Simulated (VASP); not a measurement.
# ZnO in VASP: notebook

The runs below take ZnO through single point, with PBE+D3(BJ).

All numbers are computed with VASP 6.6.1; they aren't measurements. Logs are shortened: lines on timing, memory, paths and dates and some standing lists are left out, and cuts for length are marked.

### 1 The cell of the first run

The cell holds a slab with vacuum, 4 atoms: a = 3.887 Å, b = 3.887 Å, c = 30.000 Å, α = 90.00°, β = 90.00°, γ = 90.00°.

### 2 Single point, PBE+D3(BJ)

File INCAR:

```
SYSTEM = ZnO
PREC = Accurate
ENCUT = 520
EDIFF = 1E-6
ISMEAR = 0
SIGMA = 0.1
LREAL = .False.
LASPH = .True.
NELM = 120
ALGO = Normal
ISIF = 2
LWAVE = .False.
LCHARG = .False.
LDIPOL = .True.
IDIPOL = 3
DIPOL = 0.5 0.5 0.500
GGA = PE
IVDW = 12
NBANDS = 26
GGA_COMPAT = .False.
NELMDL = -8
```

File KPOINTS:

```
regular mesh
0
Gamma
  6 6 1
  0 0 0
```

File POSCAR:

```
ZnO
1.0
    3.8869863467      0.0000000000      0.0000000000
    0.0000000000      3.8869863467      0.0000000000
    0.0000000000      0.0000000000     30.0000000000
Zn O
2 2
Direct
    0.0000000000      0.0000000000      0.5000000000
    0.5000000000      0.5000000000      0.5000000000
    0.0000000000      0.5000000000      0.5179097675
    0.5000000000      0.0000000000      0.4820902325
```

Potentials or basis: VASP PAW PBE potentials, release 64 (Zn, O).

Run with:

```sh
cat potpaw_PBE.64/Zn/POTCAR potpaw_PBE.64/O/POTCAR > POTCAR
mpirun -np 1 vasp_std > vasp.out
```

OUTCAR:

```text
SYSTEM = ZnO
   PREC = Accurate
   ENCUT = 520
   EDIFF = 1E-6
   ISMEAR = 0
   LREAL = .False.
   LASPH = .True.
   NELM = 120
   ISIF = 2
   GGA = PE
   IVDW = 12
   NELMDL = -8
 IVDW          = 12

 ion  position               nearest neighbor table
   1  0.000  0.000  0.500-   3 2.02   4 2.02   3 2.02   4 2.02   2 2.75   2 2.75   2 2.75   2 2.75

   2  0.500  0.500  0.500-   3 2.02   4 2.02   4 2.02   3 2.02   1 2.75   1 2.75   1 2.75   1 2.75

   3  0.000  0.500  0.518-   1 2.02   2 2.02   1 2.02   2 2.02
   4  0.500  0.000  0.482-   1 2.02   2 2.02   2 2.02   1 2.02

  LATTYP: Found a simple tetragonal cell.
 ALAT       =     3.8869863467
 C/A-ratio  =     7.7180615840

  Lattice vectors:

 A1 = (   3.8869863467,   0.0000000000,   0.0000000000)
 A2 = (   0.0000000000,   3.8869863467,   0.0000000000)
 A3 = (   0.0000000000,   0.0000000000,  30.0000000000)

Analysis of symmetry for initial positions (statically):
=====================================================================
 Subroutine PRICEL returns:
 Original cell was already a primitive cell.

 Routine SETGRP: Setting up the symmetry group for a
 simple tetragonal supercell.

 Subroutine GETGRP returns: Found 16 space group operations
 (whereof  8 operations were pure point group operations)
 out of a pool of 16 trial point group operations.

The static configuration has the point symmetry D_2d.
 The point group associated with its full space group is D_4h.

Analysis of symmetry for dynamics (positions and initial velocities):
=====================================================================
 Subroutine PRICEL returns:
 Original cell was already a primitive cell.

 Routine SETGRP: Setting up the symmetry group for a
 simple tetragonal supercell.

 Subroutine GETGRP returns: Found 16 space group operations
 (whereof  8 operations were pure point group operations)
 out of a pool of 16 trial point group operations.

The dynamic configuration has the point symmetry D_2d.
 The point group associated with its full space group is D_4h.

 Subroutine INISYM returns: Found 16 space group operations
 (whereof  8 operations are pure point group operations),
 and found     1 'primitive' translations

----------------------------------------------------------------------------------------

                                     Primitive cell

  volume of cell :     453.2599

  direct lattice vectors                    reciprocal lattice vectors
     3.886986347  0.000000000  0.000000000     0.257268719  0.000000000  0.000000000
     0.000000000  3.886986347  0.000000000     0.000000000  0.257268719  0.000000000
     0.000000000  0.000000000 30.000000000     0.000000000  0.000000000  0.033333333

  length of vectors
     3.886986347  3.886986347 30.000000000     0.257268719  0.257268719  0.033333333

  position of ions in fractional coordinates (direct lattice)
     0.000000000  0.000000000  0.500000000
     0.500000000  0.500000000  0.500000000
     0.000000000  0.500000000  0.517909768
     0.500000000  0.000000000  0.482090232

  ion indices of the primitive-cell ions
   primitive index   ion index
                 1           1
                 2           2
                 3           3
                 4           4

----------------------------------------------------------------------------------------

 KPOINTS: regular mesh

Automatic generation of k-mesh.
 Grid dimensions read from file:
 generate k-points for:    6    6    1

 Generating k-lattice:

  Cartesian coordinates                     Fractional coordinates (reciprocal lattice)
     0.042878120  0.000000000  0.000000000     0.166666667  0.000000000  0.000000000
     0.000000000  0.042878120  0.000000000     0.000000000  0.166666667  0.000000000
     0.000000000  0.000000000  0.033333333     0.000000000  0.000000000  1.000000000

  Length of vectors
     0.042878120  0.042878120  0.033333333

  Shift w.r.t. Gamma in fractional coordinates (k-lattice)
     0.000000000  0.000000000  0.000000000

 Subroutine IBZKPT returns following result:
 ===========================================

 Found     10 irreducible k-points:

 Following reciprocal coordinates:
            Coordinates               Weight
  0.000000  0.000000  0.000000      1.000000
  0.166667  0.000000  0.000000      4.000000
  0.333333  0.000000  0.000000      4.000000
  0.500000  0.000000  0.000000      2.000000
  0.166667  0.166667  0.000000      4.000000
  0.333333  0.166667  0.000000      8.000000
  0.500000  0.166667  0.000000      4.000000
  0.333333  0.333333  0.000000      4.000000
  0.500000  0.333333  0.000000      4.000000
  0.500000  0.500000  0.000000      1.000000
   k-points           NKPTS =     10   k-points in BZ     NKDIM =     10   number of bands    NBANDS=     26
   number of dos      NEDOS =    301   number of ions     NIONS =      4
   total plane-waves  NPLWV = 201600
   dimension x,y,z NGX =    30 NGY =   30 NGZ =  224
   dimension x,y,z NGXF=    60 NGYF=   60 NGZF=  448
   ions per type =               2   2
   NGX,Y,Z   is equivalent  to a cutoff of  12.83, 12.83, 12.41 a.u.
   NGXF,Y,Z  is equivalent  to a cutoff of  25.66, 25.66, 24.83 a.u.
 SYSTEM =  ZnO
   PREC   = accura    normal or accurate (medium, high low for compatibility)
   ISTART =      0    job   : 0-new  1-cont  2-samecut
   ICHARG =      2    charge: 1-file 2-atom 10-const
   ISPIN  =      1    spin polarized calculation?
   LNONCOLLINEAR =      F non collinear calculations
   LSORBIT =      F    spin-orbit coupling
   LASPH  =      T    aspherical Exc in radial PAW
   ENCUT  =  520.0 eV  38.22 Ry    6.18 a.u.   7.23  7.23 55.78*2*pi/ulx,y,z
   NELM   =    120;   NELMIN=  2; NELMDL= -8     # of ELM steps
   EDIFF  = 0.1E-05   stopping-criterion for ELM
   LREAL  =      F    real-space projection
   EDIFFG = 0.1E-04   stopping-criterion for IOM
   NSW    =      0    number of steps for IOM
   IBRION =     -1    ionic relax: 0-MD 1-quasi-New 2-CG
   NFREE  =      0    steps in history (QN), initial steepest desc. (CG)
   ISIF   =      2    stress and relaxation
   ISYM   =      2    0-nonsym 1-usesym 2-fastsym
   POTIM  = 0.5000    time-step for ionic-motion
   TEBEG  =    0.0;   TEEND  =   0.0 temperature during run
   PSTRESS=    0.0 pullay stress
   NELECT =      36.0000    total number of electrons
   NUPDOWN=      -1.0000    fix difference up-down
   EMIN   =  10.00;   EMAX   =-10.00  energy-range for DOS
   EFERMI =   0.00;   METHOD = LEGACY
   ISMEAR =     0;   SIGMA  =   0.10  broadening in eV -4-tet -1-fermi 0-gaus
   EFERMI_NEDOS =   21; number of points for ismear=-14 and -15
   IALGO  =     38    algorithm
   IMIX   =      4    mixing-type and parameters
     AMIX     =   0.40;   BMIX     =  1.00
     AMIX_MAG =   1.60;   BMIX_MAG =  1.00
  volume/ion in A,a.u.               =     113.31       764.69
  Fermi-wavevector in a.u.,A,eV,Ry     =   0.703709  1.329818  6.737696  0.495207
  Thomas-Fermi vector in A             =   1.788754
   LORBIT       =      0    0 simple, 1 ext, 2 COOP (PROOUT), +10 PAW based schemes
   GGA     = PE    functional components
   LHFCALC =     F    Hartree Fock is set to
   AEXX    =    0.0000 exact exchange contribution
   IVDW    =    12    specifies the selected vdW correction
   LEPSILON=     F    determine dielectric tensor
   LRPA    =     F    only Hartree local field effects (RPA)
 non-spin polarized calculation
 Gauss-broadening in eV      SIGMA  =   0.10
  energy-cutoff  :      520.00
  volume of cell :      453.26
 maximum number of plane-waves:     12276
 NGX is ok and might be reduce to    30
   NGX = 15   NGY = 15   NGZ =111

 dipolmoment           0.000000      0.000000     -0.000000 electrons x Angstroem

 number of electron      35.9999988 magnetization

 dipolmoment           0.000000      0.000000      0.000000 electrons x Angstroem

 Free energy of the ion-electron system (eV)
  ---------------------------------------------------
  ext. energy  EPLUGINS =         0.00000000
  ---------------------------------------------------
  free energy    TOTEN  =       -16.45684191 eV

  energy without entropy =      -16.45684191  energy(sigma->0) =      -16.45684191

 E-fermi :  -4.5992     XC(G=0):  -1.5433

 val. band max:       -5.1313135489   @ k =   0.3333   0.3333   0.0000
 cond. band min:      -3.2150181469   @ k =   0.0000   0.0000   0.0000
 fundamental gap:      1.9162954020
 Fermi energy:        -4.5991627479

 k-point     1 :       0.0000    0.0000    0.0000
  band No.  band energies     occupation
      1     -22.7290      2.00000
      2     -21.7550      2.00000
      3     -10.5414      2.00000
      4     -10.5414      2.00000
      5     -10.4502      2.00000
      6     -10.2976      2.00000
[... 18 lines left out ...]
     25       1.4856      0.00000
     26       1.5987      0.00000

 k-point     2 :       0.1667    0.0000    0.0000
  band No.  band energies     occupation
      1     -22.6337      2.00000
      2     -21.7810      2.00000
      3     -10.7138      2.00000
      4     -10.6339      2.00000
      5     -10.5308      2.00000
      6     -10.3157      2.00000
[... 18 lines left out ...]
     25       1.7343      0.00000
     26       1.8664      0.00000

 k-point     3 :       0.3333    0.0000    0.0000
  band No.  band energies     occupation
      1     -22.3888      2.00000
      2     -21.8854      2.00000
      3     -10.9513      2.00000
      4     -10.8772      2.00000
      5     -10.6873      2.00000
      6     -10.4819      2.00000
[... 18 lines left out ...]
     25       2.2946      0.00000
     26       2.4986      0.00000

 k-point     4 :       0.5000    0.0000    0.0000
  band No.  band energies     occupation
      1     -22.1015      2.00000
      2     -22.1015      2.00000
      3     -11.0487      2.00000
      4     -11.0487      2.00000
      5     -10.6375      2.00000
      6     -10.6375      2.00000
[... 18 lines left out ...]
     25       3.2609      0.00000
     26       3.2609      0.00000

 k-point     5 :       0.1667    0.1667    0.0000
  band No.  band energies     occupation
      1     -22.5440      2.00000
      2     -21.7972      2.00000
      3     -10.9640      2.00000
      4     -10.6178      2.00000
      5     -10.6002      2.00000
      6     -10.5232      2.00000
[... 18 lines left out ...]
     25       1.9820      0.00000
     26       2.1447      0.00000

 k-point     6 :       0.3333    0.1667    0.0000
  band No.  band energies     occupation
      1     -22.3165      2.00000
      2     -21.8750      2.00000
      3     -11.2274      2.00000
      4     -11.0721      2.00000
      5     -10.7225      2.00000
      6     -10.6107      2.00000
[... 18 lines left out ...]
     25       2.4689      0.00000
     26       2.7587      0.00000

 k-point     7 :       0.5000    0.1667    0.0000
  band No.  band energies     occupation
      1     -22.0577      2.00000
      2     -22.0577      2.00000
      3     -11.3128      2.00000
      4     -11.3128      2.00000
      5     -10.7137      2.00000
      6     -10.7137      2.00000
[... 18 lines left out ...]
     25       3.5396      0.00000
     26       3.5396      0.00000

 k-point     8 :       0.3333    0.3333    0.0000
  band No.  band energies     occupation
      1     -22.1419      2.00000
      2     -21.8801      2.00000
      3     -11.5831      2.00000
      4     -11.5106      2.00000
      5     -10.8455      2.00000
      6     -10.7105      2.00000
[... 18 lines left out ...]
     25       3.0460      0.00000
     26       3.0715      0.00000

 k-point     9 :       0.5000    0.3333    0.0000
  band No.  band energies     occupation
      1     -21.9675      2.00000
      2     -21.9675      2.00000
      3     -11.7271      2.00000
      4     -11.7271      2.00000
      5     -10.8263      2.00000
      6     -10.8263      2.00000
[... 18 lines left out ...]
     25       4.1882      0.00000
     26       4.1882      0.00000

 k-point    10 :       0.5000    0.5000    0.0000
  band No.  band energies     occupation
      1     -21.9211      2.00000
      2     -21.9211      2.00000
      3     -11.9131      2.00000
      4     -11.9131      2.00000
      5     -10.8690      2.00000
      6     -10.8690      2.00000
[... 18 lines left out ...]
     25       5.1463      0.00000
     26       5.1463      0.00000

------------------------ aborting loop because EDIFF is reached ----------------------------------------

 vacuum level on the upper side and lower side of the slab       (xc-potential included)        -0.008        -0.008

 Edisp (eV)   -0.39684

 E8    (eV) :    -0.1587

  FORCE on cell =-STRESS in cart. coord.  units (eV):
  Direction    XX          YY          ZZ          XY          YZ          ZX
  --------------------------------------------------------------------------------------
  -------------------------------------------------------------------------------------
  Total       0.43900     0.43900     0.01769     0.00000    -0.00000     0.00000
  in kB       1.55176     1.55176     0.06255     0.00000    -0.00000     0.00000
  external pressure =        1.06 kB  Pullay stress =        0.00 kB

 VOLUME and BASIS-vectors are now :
 -----------------------------------------------------------------------------
  energy-cutoff  :      520.00
  volume of cell :      453.26
      direct lattice vectors                 reciprocal lattice vectors
     3.886986347  0.000000000  0.000000000     0.257268719  0.000000000  0.000000000
     0.000000000  3.886986347  0.000000000     0.000000000  0.257268719  0.000000000
     0.000000000  0.000000000 30.000000000     0.000000000  0.000000000  0.033333333

 POSITION                                       TOTAL-FORCE (eV/Angst)
 -----------------------------------------------------------------------------------
      0.00000      0.00000     15.00000         0.000000      0.000000      0.000000
      1.94349      1.94349     15.00000         0.000000     -0.000000      0.000000
      0.00000      1.94349     15.53729         0.000000     -0.000000      0.059728
      1.94349      0.00000     14.46271        -0.000000      0.000000     -0.059728
 -----------------------------------------------------------------------------------
    total drift:                                0.000000      0.000000      0.000000

  FREE ENERGIE OF THE ION-ELECTRON SYSTEM (eV)
  ---------------------------------------------------
  free  energy   TOTEN  =       -16.8536835662 eV

  energy  without entropy=      -16.8536835662  energy(sigma->0) =      -16.85368357

 vacuum level on the upper side and lower side of the slab         0.731         0.731
```

It took 5.1 min on 1 thread of Intel Xeon Platinum 8259CL at 2.50GHz (Skylake/Cascade Lake), shared host; peak memory 0.53 GiB.

What came out:

| Item | Value |
| --- | --- |
| Free energy | -16.8537 eV |
| Largest force | 0.060 eV/Å |
| Band gap on the k mesh | 1.92 eV (least direct gap 3.00 eV) |
| Dispersion energy per atom | -0.099 eV |

Forces in eV/Å, atoms in the order of the input:
```
Zn   0.000  0.000  0.000
Zn   0.000  0.000  0.000
O    0.000  0.000  0.060
O    0.000  0.000 -0.060
```

Levels at points of the mesh, in eV from the valence-band top:
```
           k point  band 14  band 15  band 16  band 17  band 18  band 19  band 20  band 21  band 22  band 23
(0.00, 0.00, 0.00)    -3.49    -1.44    -1.32    -1.09    -1.09     1.92     4.85     5.20     5.77     6.00
(0.50, 0.00, 0.00)    -2.92    -1.83    -1.83    -0.66    -0.66     5.10     5.10     6.26     6.26     8.20
(0.50, 0.50, 0.00)    -3.33    -1.25    -1.25    -0.29    -0.29     6.99     6.99     7.29     7.29     7.72
```

### 3 Single point, PBE+D3(BJ)

File INCAR:

```
PREC     = Accurate       # precision mode
ENCUT    = 520            # plane-wave cutoff, eV
EDIFF    = 1E-6           # SCF threshold, eV
ISMEAR   = 0              # smearing method
SIGMA    = 0.02           # smearing width, eV
LREAL    = F              # projectors in reciprocal space
LASPH    = T              # aspherical terms in the spheres
NELM     = 120            # most SCF steps
ALGO     = Normal         # electronic algorithm
ISIF     = 2              # what is computed and relaxed
LWAVE    = F              # write WAVECAR
LCHARG   = F              # write CHGCAR
LDIPOL   = T            
IDIPOL   = 3            
DIPOL    = 0.5 0.5 0.500
GGA      = PE             # functional
IVDW     = 12             # dispersion correction
NBANDS   = 26             # bands
GGA_COMPAT= F            
NELMDL   = -8
```

File KPOINTS:

```
Automatic mesh
0
Gamma
  8 8 1
```

POSCAR is that of step 2.

Potentials or basis: VASP PAW PBE potentials, release 64 (Zn, O).

Run with:

```sh
cat potpaw_PBE.64/Zn/POTCAR potpaw_PBE.64/O/POTCAR > POTCAR
mpirun -np 1 vasp_std > vasp.out
```

Wall time 7.4 min (1 thread of Intel Xeon Platinum 8259CL at 2.50GHz (Skylake/Cascade Lake), shared host); peak memory 0.56 GiB.

It converged, with:

* Free energy: -16.8537 eV
* Largest force: 0.060 eV/Å
* Band gap on the k mesh: 1.94 eV (least direct gap 3.00 eV)
* Dispersion energy per atom: -0.099 eV

Forces in eV/Å, atoms in the order of the input:
```
Zn   0.000  0.000  0.000
Zn   0.000  0.000  0.000
O    0.000  0.000  0.060
O    0.000  0.000 -0.060
```

Levels at points of the mesh, in eV from the valence-band top:
```csv
k point,band 14,band 15,band 16,band 17,band 18,band 19,band 20,band 21,band 22,band 23
"(0.00, 0.00, 0.00)",-3.47,-1.42,-1.30,-1.07,-1.07,1.94,4.87,5.22,5.79,6.02
"(0.50, 0.00, 0.00)",-2.90,-1.81,-1.81,-0.64,-0.64,5.12,5.12,6.28,6.28,8.22
"(0.50, 0.50, 0.00)",-3.31,-1.23,-1.23,-0.27,-0.27,7.01,7.01,7.31,7.31,7.74
```
